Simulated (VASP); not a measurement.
Wanted: the native input for a VASP 6.6.1 run.

| Item | Value |
| --- | --- |
| Task | single point |
| Functional | PBE |
| Potentials or basis | VASP PAW PBE potentials, release 64 (Ge_d, Se) |
| Cutoff | 410 eV |
| k mesh | 6 × 8 × 1 |
| Occupations | fermi-dirac, width 0.02 eV |
| Spin | no spin polarisation |
| Dipole correction | yes |
| Further INCAR settings | ALGO = Normal; EDIFF = 1e-06; NBANDS = 28; NELMDL = -8 |

The structure of GeSe lies in POSCAR:

```
GeSe
1.0
    4.7269959355      0.0000000000      0.0000000000
    0.0000000000      3.7290138641      0.0000000000
    0.0000000000      0.0000000000     28.5898018004
Ge Se
2 2
Direct
    0.1167748680      0.0000000000      0.3779414339
    0.6167748680      0.5000000000      0.2866312040
    0.4832251320      0.5000000000      0.3724714354
   -0.0167748680      0.0000000000      0.2921012025
```

This cell differs from its parent crystal: uniaxial y strain -1.0%.

These files were run (other wordings do the same):

INCAR

```
SYSTEM = GeSe
  PREC = Accurate
  ENCUT = 410
  EDIFF = 1E-6
  ISMEAR = -1
  SIGMA = 0.02
  LREAL = .False.
  LASPH = .True.
  NELM = 120
  ALGO = Normal
  ISIF = 2
  LWAVE = .False.
  LCHARG = .False.
  LDIPOL = .True.
  IDIPOL = 3
  DIPOL = 0.5 0.5 0.332
  GGA = PE
  NBANDS = 28
  GGA_COMPAT = .False.
  NELMDL = -8
```

KPOINTS

```
regular mesh
0
Gamma
  6 8 1
  0 0 0
```

Potentials or basis: VASP PAW PBE potentials, release 64 (Ge_d, Se).

Command:

```bash
$ cat potpaw_PBE.64/Ge_d/POTCAR potpaw_PBE.64/Se/POTCAR > POTCAR
$ mpirun -np 1 vasp_std > vasp.out
```

It gave:

```
Largest force          : 0.302 eV/Å
Band gap on the k mesh : 1.52 eV (least direct gap 1.65 eV)
```

Caveat: the cell differs from its parent crystal (uniaxial y strain -1.0%).

It took 9.2 min on 1 thread of Intel Xeon 8259CL (shared host), peak memory 0.52 GiB.
